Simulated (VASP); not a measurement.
# Si7Sn (P1) in VASP: single point with PBEsol

Aim: the single point of Si7Sn with PBEsol.

Everything below comes from runs of VASP 6.6.1. Logs are shortened: lines on timing, memory, paths and dates and some standing lists are left out, and cuts for length are marked.

## 1. The cell of the first run

The typed cell holds 64 atoms: a = 11.144 Å, b = 11.144 Å, c = 11.144 Å, α = 90.00°, β = 90.00°, γ = 90.00°.

## 2. Single point, PBEsol

INCAR reads:

```
SYSTEM = Si7Sn
PREC = Accurate
ENCUT = 500
EDIFF = 1E-6
ISMEAR = -1
SIGMA = 0.05
LREAL = Auto
LASPH = .True.
NELM = 120
ALGO = Normal
ISIF = 2
LWAVE = .False.
LCHARG = .True.
GGA = PS
LELF = .True.
LVHAR = .True.
NBANDS = 206
GGA_COMPAT = .False.
```

KPOINTS reads:

```
Automatic mesh
0
Gamma
  1 1 1
  0.5 0.5 0.5
```

POSCAR reads:

```
Si7Sn
1.0
   11.1444447828      0.0000000000      0.0000000000
    0.0000000000     11.1444447828      0.0000000000
    0.0000000000      0.0000000000     11.1444447828
Si Sn
56 8
Direct
    0.0003540000      0.0009000000      0.9991240000
    0.9952340000      0.0107500000      0.5082320000
    0.9893110000      0.4919720000      0.9909230000
    0.0047220000      0.5024320000      0.5002840000
    0.5121280000      0.9903970000      0.0032040000
    0.4946440000      0.9794040000      0.5002230000
    0.4987290000      0.5054390000      0.9980070000
    0.4972330000      0.5038660000      0.5029750000
    0.1213290000      0.1283950000      0.1204120000
    0.1202080000      0.1296080000      0.6287120000
    0.1262000000      0.6241920000      0.6270080000
    0.6391160000      0.1168970000      0.1144880000
    0.6247050000      0.6264230000      0.1230790000
    0.6174890000      0.6178680000      0.6345680000
    0.2373460000      0.2620040000      0.0056720000
    0.2393690000      0.2583780000      0.5125150000
    0.2592090000      0.7587040000      0.9889220000
    0.2570560000      0.7389510000      0.5073910000
    0.7523450000      0.2484630000      0.9960560000
    0.7500990000      0.7473640000      0.9999460000
    0.3669600000      0.3868600000      0.1170820000
    0.3707610000      0.3824300000      0.6259090000
    0.3798320000      0.8732390000      0.1196370000
    0.3741470000      0.8646070000      0.6280590000
    0.8720280000      0.3707520000      0.1237260000
    0.8862140000      0.3862150000      0.6347520000
    0.8713950000      0.8747620000      0.1209360000
    0.8842270000      0.8816600000      0.6361070000
    0.2470500000      0.9981590000      0.2292590000
    0.2420860000      0.9934790000      0.7398560000
    0.2558160000      0.4954290000      0.2605490000
    0.2479980000      0.5025730000      0.7524820000
    0.7525220000      0.9981650000      0.2456230000
    0.7593340000      0.9921630000      0.7651560000
    0.7514110000      0.5035240000      0.2437470000
    0.7499680000      0.5018360000      0.7541700000
    0.3785510000      0.6243500000      0.3776060000
    0.3762860000      0.6271120000      0.8723060000
    0.8827650000      0.1185460000      0.3646440000
    0.8785200000      0.1264370000      0.8772900000
    0.8795840000      0.6153460000      0.3683030000
    0.8726550000      0.6263580000      0.8739320000
    0.0022060000      0.2487410000      0.2481050000
    0.0010480000      0.2507240000      0.7536280000
    0.9841920000      0.7491020000      0.2472410000
    0.0031660000      0.7485990000      0.7525660000
    0.4979190000      0.2682200000      0.7516530000
    0.4974730000      0.7478190000      0.2466140000
    0.5008170000      0.7481690000      0.7532870000
    0.1237480000      0.3738120000      0.3783380000
    0.1211910000      0.3763380000      0.8729770000
    0.1248100000      0.8760730000      0.8726350000
    0.6258190000      0.3979100000      0.3727120000
    0.6266590000      0.3792940000      0.8785260000
    0.6185740000      0.8776200000      0.3632770000
    0.6291000000      0.8674270000      0.8768990000
    0.1257600000      0.6244280000      0.1206800000
    0.6211900000      0.1167060000      0.6320750000
    0.7600860000      0.2604250000      0.4924880000
    0.7504290000      0.7494450000      0.5012690000
    0.3646040000      0.1208450000      0.3802370000
    0.3717160000      0.1262980000      0.8784690000
    0.5084320000      0.2571510000      0.2385580000
    0.1234490000      0.8735100000      0.3769610000
```

Potentials or basis: VASP PAW PBE potentials, release 64 (Si, Sn_d).

Started as:

```console
> cat potpaw_PBE.64/Si/POTCAR potpaw_PBE.64/Sn_d/POTCAR > POTCAR
> mpirun -np 1 vasp_std > vasp.out
```

OUTCAR:

```text
SYSTEM = Si7Sn
   PREC = Accurate
   ENCUT = 500
   EDIFF = 1E-6
   ISMEAR = -1
   LREAL = Auto
   LASPH = .True.
   NELM = 120
   ISIF = 2
   GGA = PS

 ion  position               nearest neighbor table
   1  0.000  0.001  0.999-  40 2.38   9 2.38  52 2.42  27 2.43
   2  0.995  0.011  0.508-  10 2.34  39 2.36  28 2.37  64 2.55
   3  0.989  0.492  0.991-  51 2.36  42 2.37  25 2.39  57 2.57
   4  0.005  0.502  0.500-  50 2.38  26 2.38  11 2.38  41 2.39
   5  0.512  0.990  0.003-  12 2.35  56 2.36  23 2.36  62 2.58
   6  0.495  0.979  0.500-  24 2.34  55 2.35  61 2.52  58 2.55
[... 56 lines left out ...]
  63  0.508  0.257  0.239-  53 2.53  21 2.53  12 2.54  61 2.71
  64  0.123  0.874  0.377-  45 2.53   2 2.55  29 2.56  18 2.56

  LATTYP: Found a simple cubic cell.
 ALAT       =    11.1444447828

  Lattice vectors:

 A1 = (  11.1444447828,   0.0000000000,   0.0000000000)
 A2 = (   0.0000000000,  11.1444447828,   0.0000000000)
 A3 = (   0.0000000000,   0.0000000000,  11.1444447828)

Analysis of symmetry for initial positions (statically):
=====================================================================
 Subroutine PRICEL returns:
 Original cell was already a primitive cell.

 Routine SETGRP: Setting up the symmetry group for a
 simple cubic supercell.

 Subroutine GETGRP returns: Found  1 space group operations
 (whereof  1 operations were pure point group operations)
 out of a pool of 48 trial point group operations.

The static configuration has the point symmetry C_1 .

Analysis of symmetry for dynamics (positions and initial velocities):
=====================================================================
 Subroutine PRICEL returns:
 Original cell was already a primitive cell.

 Routine SETGRP: Setting up the symmetry group for a
 simple cubic supercell.

 Subroutine GETGRP returns: Found  1 space group operations
 (whereof  1 operations were pure point group operations)
 out of a pool of 48 trial point group operations.

The dynamic configuration has the point symmetry C_1 .

 Subroutine INISYM returns: Found  1 space group operations
 (whereof  1 operations are pure point group operations),
 and found     1 'primitive' translations

----------------------------------------------------------------------------------------

                                     Primitive cell

  volume of cell :    1384.1250

  direct lattice vectors                    reciprocal lattice vectors
    11.144444783  0.000000000  0.000000000     0.089730805  0.000000000  0.000000000
     0.000000000 11.144444783  0.000000000     0.000000000  0.089730805  0.000000000
     0.000000000  0.000000000 11.144444783     0.000000000  0.000000000  0.089730805

  length of vectors
    11.144444783 11.144444783 11.144444783     0.089730805  0.089730805  0.089730805

  position of ions in fractional coordinates (direct lattice)
     0.000354000  0.000900000  0.999124000
     0.995234000  0.010750000  0.508232000
     0.989311000  0.491972000  0.990923000
     0.004722000  0.502432000  0.500284000
     0.512128000  0.990397000  0.003204000
     0.494644000  0.979404000  0.500223000
[... 56 lines left out ...]
     0.508432000  0.257151000  0.238558000
     0.123449000  0.873510000  0.376961000

  ion indices of the primitive-cell ions
   primitive index   ion index
                 1           1
                 2           2
                 3           3
                 4           4
                 5           5
                 6           6
[... 56 lines left out ...]
                63          63
                64          64

----------------------------------------------------------------------------------------

 KPOINTS: Automatic mesh

Automatic generation of k-mesh.
 Grid dimensions read from file:
 generate k-points for:    1    1    1

 Generating k-lattice:

  Cartesian coordinates                     Fractional coordinates (reciprocal lattice)
     0.089730805  0.000000000  0.000000000     1.000000000  0.000000000  0.000000000
     0.000000000  0.089730805  0.000000000     0.000000000  1.000000000  0.000000000
     0.000000000  0.000000000  0.089730805     0.000000000  0.000000000  1.000000000

  Length of vectors
     0.089730805  0.089730805  0.089730805

  Shift w.r.t. Gamma in fractional coordinates (k-lattice)
     0.500000000  0.500000000  0.500000000

 Subroutine IBZKPT returns following result:
 ===========================================

 Found      1 irreducible k-points:

 Following reciprocal coordinates:
            Coordinates               Weight
  0.500000  0.500000  0.500000      1.000000
   k-points           NKPTS =      1   k-points in BZ     NKDIM =      1   number of bands    NBANDS=    206
   number of dos      NEDOS =    301   number of ions     NIONS =     64
   total plane-waves  NPLWV = 592704
   dimension x,y,z NGX =    84 NGY =   84 NGZ =   84
   dimension x,y,z NGXF=   168 NGYF=  168 NGZF=  168
   ions per type =              56   8
   NGX,Y,Z   is equivalent  to a cutoff of  12.53, 12.53, 12.53 a.u.
   NGXF,Y,Z  is equivalent  to a cutoff of  25.06, 25.06, 25.06 a.u.
 SYSTEM =  Si7Sn
   PREC   = accura    normal or accurate (medium, high low for compatibility)
   ISTART =      0    job   : 0-new  1-cont  2-samecut
   ICHARG =      2    charge: 1-file 2-atom 10-const
   ISPIN  =      1    spin polarized calculation?
   LNONCOLLINEAR =      F non collinear calculations
   LSORBIT =      F    spin-orbit coupling
   LASPH  =      T    aspherical Exc in radial PAW
   ENCUT  =  500.0 eV  36.75 Ry    6.06 a.u.  20.32 20.32 20.32*2*pi/ulx,y,z
   NELM   =    120;   NELMIN=  2; NELMDL= -5     # of ELM steps
   EDIFF  = 0.1E-05   stopping-criterion for ELM
   LREAL  =      T    real-space projection
   EDIFFG = 0.1E-04   stopping-criterion for IOM
   NSW    =      0    number of steps for IOM
[... 5 lines left out ...]
   TEBEG  =    0.0;   TEEND  =   0.0 temperature during run
   PSTRESS=    0.0 pullay stress
   NELECT =     336.0000    total number of electrons
   NUPDOWN=      -1.0000    fix difference up-down
   EMIN   =  10.00;   EMAX   =-10.00  energy-range for DOS
   EFERMI =   0.00;   METHOD = LEGACY
   ISMEAR =    -1;   SIGMA  =   0.05  broadening in eV -4-tet -1-fermi 0-gaus
   EFERMI_NEDOS =   21; number of points for ismear=-14 and -15
   IALGO  =     38    algorithm
   IMIX   =      4    mixing-type and parameters
     AMIX     =   0.40;   BMIX     =  1.00
     AMIX_MAG =   1.60;   BMIX_MAG =  1.00
  volume/ion in A,a.u.               =      21.63       145.95
  Fermi-wavevector in a.u.,A,eV,Ry     =   1.021244  1.929871 14.190049  1.042939
  Thomas-Fermi vector in A             =   2.154858
   LORBIT       =      0    0 simple, 1 ext, 2 COOP (PROOUT), +10 PAW based schemes
   GGA     = PS    functional components
   LHFCALC =     F    Hartree Fock is set to
   AEXX    =    0.0000 exact exchange contribution
   IVDW    =     0    specifies the selected vdW correction
   LEPSILON=     F    determine dielectric tensor
   LRPA    =     F    only Hartree local field effects (RPA)
 non-spin polarized calculation
  energy-cutoff  :      500.00
  volume of cell :     1384.12
 maximum number of plane-waves:     35208
 NGX is ok and might be reduce to    80

 number of electron     336.0000003 magnetization

 Free energy of the ion-electron system (eV)
  ---------------------------------------------------
  ext. energy  EPLUGINS =         0.00000000
  ---------------------------------------------------
  free energy    TOTEN  =      -346.36125271 eV

  energy without entropy =     -346.36124343  energy(sigma->0) =     -346.36124807

 E-fermi :   6.1814     XC(G=0):  -9.5029

 val. band max:        5.5193774200   @ k =   0.5000   0.5000   0.5000
 cond. band min:       6.8640590833   @ k =   0.5000   0.5000   0.5000
 fundamental gap:      1.3446816633
 Fermi energy:         6.1813554937

 k-point     1 :       0.5000    0.5000    0.5000
  band No.  band energies     occupation
      1     -15.3023      2.00000
      2     -15.2883      2.00000
      3     -15.1627      2.00000
      4     -15.1564      2.00000
      5     -15.1500      2.00000
      6     -15.1414      2.00000
[... 172 lines left out ...]
    179       7.1111      0.00000
    180       7.1404      0.00000
 [bands above 180 left out]

------------------------ aborting loop because EDIFF is reached ----------------------------------------

  FORCE on cell =-STRESS in cart. coord.  units (eV):
  Direction    XX          YY          ZZ          XY          YZ          ZX
  --------------------------------------------------------------------------------------
  -------------------------------------------------------------------------------------
  Total        0.0919583      0.6310448      0.1433210     -0.7209679      0.4282914      0.4044188
  in kB        0.1064453      0.7304583      0.1658995     -0.8345478      0.4957635      0.4681302
  external PRESSURE =       0.3342677 kB  Pullay stress =       0.0000000 kB

 VOLUME and BASIS-vectors are now :
 -----------------------------------------------------------------------------
  energy-cutoff  :      500.00
  volume of cell :     1384.12
      direct lattice vectors                 reciprocal lattice vectors
    11.144444783  0.000000000  0.000000000     0.089730805  0.000000000  0.000000000
     0.000000000 11.144444783  0.000000000     0.000000000  0.089730805  0.000000000
     0.000000000  0.000000000 11.144444783     0.000000000  0.000000000  0.089730805

 POSITION                                       TOTAL-FORCE (eV/Angst)
 -----------------------------------------------------------------------------------
      0.00395      0.01003     11.13468        -0.006821     -0.010417      0.003481
     11.09133      0.11980      5.66396         0.007729     -0.005824     -0.005326
     11.02532      5.48275     11.04329         0.007590      0.004367      0.007174
      0.05262      5.59933      5.57539        -0.005295     -0.005276     -0.003897
      5.70738     11.03742      0.03571        -0.002584      0.006944     -0.005177
      5.51253     10.91491      5.57471         0.000205      0.012243      0.005864
[... 56 lines left out ...]
      5.66619      2.86581      2.65860         0.000146      0.008422     -0.007164
      1.37577      9.73478      4.20102        -0.002168      0.000092     -0.010655
 -----------------------------------------------------------------------------------
    total drift:                               -0.006724      0.025427     -0.031814

  FREE ENERGIE OF THE ION-ELECTRON SYSTEM (eV)
  ---------------------------------------------------
  free  energy   TOTEN  =      -346.3612527109 eV

  energy  without entropy=     -346.3612434258  energy(sigma->0) =     -346.36124807
```

It took 10 min on 1 thread of Intel Xeon 8259CL, shared host; peak memory 1.1 GiB.

What came out:

| Property | Result |
| --- | --- |
| Free energy | -346.3613 eV |
| Pressure | 0.0 GPa |
| Largest force | 0.025 eV/Å |
| Band gap on the k mesh | 1.34 eV |

Forces in eV/Å, atoms in the order of the input:
```
Si  -0.007 -0.010  0.003
Si   0.008 -0.006 -0.005
Si   0.008  0.004  0.007
Si  -0.005 -0.005 -0.004
Si  -0.003  0.007 -0.005
Si   0.000  0.012  0.006
Si  -0.002 -0.002  0.005
Si   0.007  0.003  0.004
Si  -0.001 -0.002 -0.007
Si  -0.002  0.004  0.003
Si  -0.005 -0.001 -0.002
Si  -0.005  0.014  0.007
Si   0.001 -0.005  0.005
Si   0.010  0.007 -0.004
Si   0.002 -0.002 -0.003
Si   0.010 -0.002  0.001
Si  -0.007 -0.005  0.009
Si  -0.005  0.005 -0.007
Si  -0.003  0.007  0.001
Si   0.000 -0.001  0.000
Si   0.016 -0.013  0.006
Si   0.003  0.004 -0.008
Si  -0.003 -0.003 -0.003
Si  -0.003 -0.006  0.002
Si   0.000  0.004  0.001
Si  -0.004 -0.007 -0.002
Si  -0.002 -0.008 -0.005
Si  -0.007 -0.005 -0.009
Si   0.003  0.002  0.014
Si   0.006  0.007 -0.002
Si  -0.007  0.006 -0.011
Si   0.001 -0.004  0.001
Si   0.000  0.001  0.004
Si  -0.010  0.004 -0.001
Si   0.004 -0.006 -0.007
Si   0.003  0.000 -0.007
Si  -0.005 -0.001 -0.003
Si  -0.005 -0.007  0.001
Si  -0.010  0.005  0.011
Si  -0.001  0.006  0.000
Si  -0.006  0.013  0.015
Si   0.005  0.004  0.005
Si   0.000  0.010  0.001
Si   0.000 -0.004 -0.003
Si   0.022  0.008 -0.008
Si  -0.004 -0.003 -0.006
Si  -0.003 -0.016  0.001
Si  -0.003 -0.001 -0.001
Si  -0.005  0.003  0.000
Si   0.003  0.000 -0.005
Si   0.002  0.001 -0.008
Si   0.000 -0.005  0.010
Si   0.000 -0.014  0.006
Si   0.008  0.004  0.007
Si   0.018 -0.004  0.004
Si  -0.006 -0.001 -0.006
Sn  -0.012  0.001  0.006
Sn  -0.005 -0.009  0.003
Sn   0.007  0.012 -0.006
Sn   0.001 -0.006  0.002
Sn  -0.004 -0.003  0.003
Sn   0.003  0.001  0.000
Sn   0.000  0.008 -0.007
Sn  -0.002  0.000 -0.011
```

Caveat: the k points lie up to 0.56 Å⁻¹ apart; the PAW data sets were made with another functional, which shifts forces and pressure a little; spin-orbit coupling is left out, which moves the levels of the heavy elements; a shifted mesh leaves out Γ, where band edges can lie.
